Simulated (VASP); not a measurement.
Here is a VASP 6.6.1 calculation.

INCAR

```
PREC = Accurate ; ENCUT = 400
EDIFF = 1E-6 ; ISMEAR = 1
SIGMA = 0.1 ; LREAL = F
LASPH = T ; NELM = 120
ALGO = Normal ; ISIF = 2
LWAVE = F ; LCHARG = F
LDIPOL = T ; IDIPOL = 3
DIPOL = 0.5 0.5 0.324 ; GGA = PE
NBANDS = 24 ; GGA_COMPAT = F
NELMDL = -8
```

The input KPOINTS:

```
regular mesh
0
Gamma
  15 15 1
```

The input POSCAR:

```
Ag
1.0
    2.9094746971      0.0000000000      0.0000000000
   -1.4547373485      2.5196789993      0.0000000000
    0.0000000000      0.0000000000     28.9896061560
Ag
3
Direct
    0.0000000000      0.0000000000      0.2414658537
    0.6666666667      0.3333333333      0.3240259012
    0.3333333333      0.6666666667      0.4065700218
```

Potentials or basis: VASP PAW PBE potentials, release 64 (Ag).

Run with:

```sh
$ cat potpaw_PBE.64/Ag/POTCAR > POTCAR
$ mpirun -np 1 vasp_std > vasp.out
```

Q: Predict the band gap on the k mesh.

A: Zero (an odd number of electrons rules out a gap without spin polarisation).

Q: Predict the largest force.

A: 0.006 eV/Å.

Forces on the atoms (eV/Å):
```
Ag   0.000  0.000  0.006
Ag   0.000  0.000 -0.001
Ag   0.000  0.000 -0.005
```

The PBE single point behind this (3 atoms in its input) needed 5.3 min of wall time on one MPI rank of Intel Xeon 8481C. The host was shared, so the time is rough.
